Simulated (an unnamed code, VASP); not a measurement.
**Two plane-wave programs on C**

```
CELL_PARAMETERS angstrom
1.31961 -2.28557 0.00000
1.31961 2.28557 0.00000
0.00000 0.00000 8.70702
ATOMIC_POSITIONS crystal
C 0.08333 0.91667 0.75030
C 0.58333 0.41667 0.24970
C 0.91667 0.08333 0.24970
C 0.41667 0.58333 0.75030
```

Change from the starting cell: normal strain along x +0.0700, normal strain along y +0.0700.

Alike in both runs: task single point; functional PBE; k mesh 18 × 18 × 6; occupations gaussian, width 0.15 eV; no spin polarisation.

```csv
,VASP,unnamed code
version,VASP 6.6.1,unnamed code
potentials or method,"VASP PAW PBE potentials, release 64 (C)","scalar-relativistic, plane waves, PAW"
plane-wave cutoff (eV),520,520
valence electrons in the cell,16,16
```

```tsv
	VASP	unnamed code	unnamed code less VASP
gap on the k mesh at the Fermi level (eV)	none	none	-
least direct gap on the mesh (eV)	0.00	0.00	0.000
pressure (GPa)	-31.6	-31.8	-0.19
traceless stress, the component that is largest in VASP (GPa)	31.60	31.83	+0.229
```

A gap of «none» marks a metal or a gap that the smearing closes. Both programs put the cell under strong tension, so it lies far from rest at this level.

Noted on VASP's run: the cell as given lies far from equilibrium.

A gap of «none» marks a metal or a gap under the smearing width.

Time and hardware:

|  | VASP | unnamed code |
| --- | --- | --- |
| wall time | not given | 9.9 s |
| run on | 1 core | 2 threads |
| processor | virtual AMD Turin | Arm Neoverse V1 |
| launch command | `mpirun -np 1 vasp_std > vasp.out` | `dft run input.yaml --threads 2 --pin off --max-ram 4096MiB --backend cpu --events-out ev --progress --plain --runs-dir out` |

Each run was timed once on a host shared with other jobs, which can slow it. A time includes anything else that the run computed. The unnamed code was a development build. These times show the scale of the cost.
